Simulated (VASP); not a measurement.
Here is a VASP 6.6.1 calculation.

INCAR

```
ALGO     = Normal         # electronic algorithm
DIPOL    = 0.5 0.5 0.690
EDIFF    = 1E-6           # SCF threshold, eV
ENCUT    = 520            # plane-wave cutoff, eV
GGA      = PS             # functional
GGA_COMPAT= F            
IDIPOL   = 3            
ISIF     = 2              # what is computed and relaxed
ISMEAR   = 0              # smearing method
IVDW     = 12             # dispersion correction
LASPH    = T              # aspherical terms in the spheres
LCHARG   = F              # write CHGCAR
LDIPOL   = T            
LREAL    = F              # projectors in reciprocal space
LWAVE    = F              # write WAVECAR
NBANDS   = 26             # bands
NELM     = 120            # most SCF steps
NELMDL   = -8           
PREC     = Accurate       # precision mode
SIGMA    = 0.04           # smearing width, eV
```

File KPOINTS:

```
k-points
0
Gamma
  9 9 1
```

The input POSCAR:

```
C
1.0
    4.9167405487      0.0000000000      0.0000000000
   -2.4583702743      4.2580222190      0.0000000000
    0.0000000000      0.0000000000     21.5139327046
C
8
Direct
    0.8333075748     -0.0000501344      0.6901469118
    0.8333089575      0.5000257586      0.6901469118
    0.3333333333      0.0000000000      0.6898833489
    0.3333834677      0.5000243759      0.6901469118
   -0.0000501344      0.8333075748      0.6901469118
    0.0000000000      0.3333333333      0.6898833489
    0.5000257586      0.8333089575      0.6901469118
    0.5000243759      0.3333834677      0.6901469118
```

Potentials or basis: VASP PAW PBE potentials, release 64 (C).

The run is started by

```bash
$ cat potpaw_PBE.64/C/POTCAR > POTCAR
$ mpirun -np 1 vasp_std > vasp.out
```

**Question.** What does it give for the band gap on the k mesh?

**Answer.** Zero (filled and empty bands touch).

**Question.** Estimate the largest force.

**Answer.** 0.074 eV/Å.

**Question.** Predict the dispersion energy per atom.

**Answer.** -0.049 eV.

Forces on the atoms (eV/Å):
```
C    0.000  0.018 -0.025
C    0.015 -0.009 -0.025
C    0.000  0.000  0.074
C   -0.015 -0.009 -0.025
C    0.015  0.009 -0.025
C    0.000  0.000  0.074
C   -0.015  0.009 -0.025
C    0.000 -0.018 -0.025
```

Caveat: the PAW data sets were made with another functional, which shifts forces and pressure a little.

Run time: the PBEsol+D3(BJ) single point behind this (8 atoms in its input) needed 3.6 min (wall time) on one MPI rank of Intel Xeon (Emerald Rapids). The host was shared with other jobs, which can slow a run.
